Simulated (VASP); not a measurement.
YN:

```
Y N
1.0
     4.01887    0.00000    0.00000
    -2.00944    3.48044    0.00000
     0.00000    0.00000    4.90427
Y N
2 2
Direct
  0.33333 0.66667 0.25000
  0.66667 0.33333 0.75000
  0.66667 0.33333 0.25000
  0.33333 0.66667 0.75000
```

Base run:

| Quantity | Value |
| --- | --- |
| Program | VASP 6.6.1 |
| Functional | PBEsol |
| Potentials or basis | VASP PAW PBE potentials, release 64 (Y_sv, N) |
| Cutoff | 600 eV |
| k mesh | 6 × 6 × 4 |
| Occupations | gaussian, width 0.01 eV |
| Spin | no spin polarisation |

Its results: band gap on the k mesh 0.64 eV (least direct gap 0.90 eV); pressure -3.2 GPa.

Problem. The run is repeated on the same cell with these changes: k mesh from 6 × 6 × 4 to 2 × 2 × 2. What comes out?

Solution. Band gap on the k mesh 1.73 eV; pressure -0.8 GPa.

Caveats: some runs use coarse meshes; the PAW data sets were made with another functional, which shifts forces and pressure a little; the cell stands under tension (at least some runs); semilocal functionals underestimate gaps, and a narrow one can read as zero (at least some runs).

A k mesh can miss the band edges.

Timing: of two timed runs behind this (PBEsol single point; inputs of 4 atoms), the shorter took 16 s of wall time and the longer 55 s, on one MPI rank of AMD EPYC 7R43 (Zen 3). Launch command: `mpirun -np 1 vasp_std > vasp.out`. The hosts were shared with other jobs.
